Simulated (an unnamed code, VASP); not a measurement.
**K3H: VASP beside the unnamed code**

```
K H
1.0
    -2.35361    2.35361    5.25742
     2.35361   -2.35361    5.25742
     2.35361    2.35361   -5.25742
K H
3 1
Direct
  0.50000 0.50000 0.00000
  0.25000 0.75000 0.50000
  0.75000 0.25000 0.50000
  0.00000 0.00000 0.00000
```

Alike in both runs: task relaxation of cell and atoms; functional PBE; k mesh 6 × 6 × 6; occupations gaussian, width 0.1 eV; no spin polarisation.

```csv
,VASP,unnamed code
version,VASP 6.6.1,unnamed code
potentials or method,"VASP PAW PBE potentials, release 64 (K_sv, H)","scalar-relativistic, plane waves, PAW"
plane-wave cutoff (eV),600,420
valence electrons in the cell,28,28
```

The unnamed code gave:

* gap on the k mesh at the Fermi level, each at its own relaxed structure (eV): none
* relaxed volume (Å³/atom): 51.28
* relaxed length of the cell vector where the two differ most in proportion (Å): 7.883

Q: Estimate VASP's values.

A: gap on the k mesh at the Fermi level, each at its own relaxed structure (eV): none; relaxed volume (Å³/atom): 50.19; relaxed length of the cell vector where the two differ most in proportion (Å): 7.750.

A gap of «none» marks a metal or a gap that the smearing closes.

Noted on VASP's run: the volume moved by over 15 %.

Run times:

- unnamed code: 25 s of wall time on 1 thread of an Intel Xeon 6975P-C (Granite Rapids), started by `dft run input.yaml --threads 1 --pin off --max-ram 2560MiB --backend cpu --events-out ev --progress --plain --runs-dir out`.

Each run was timed once on a host shared with other jobs, which can slow it. The unnamed code's time covers its whole relaxation, of 11 steps. The unnamed code was a development build.
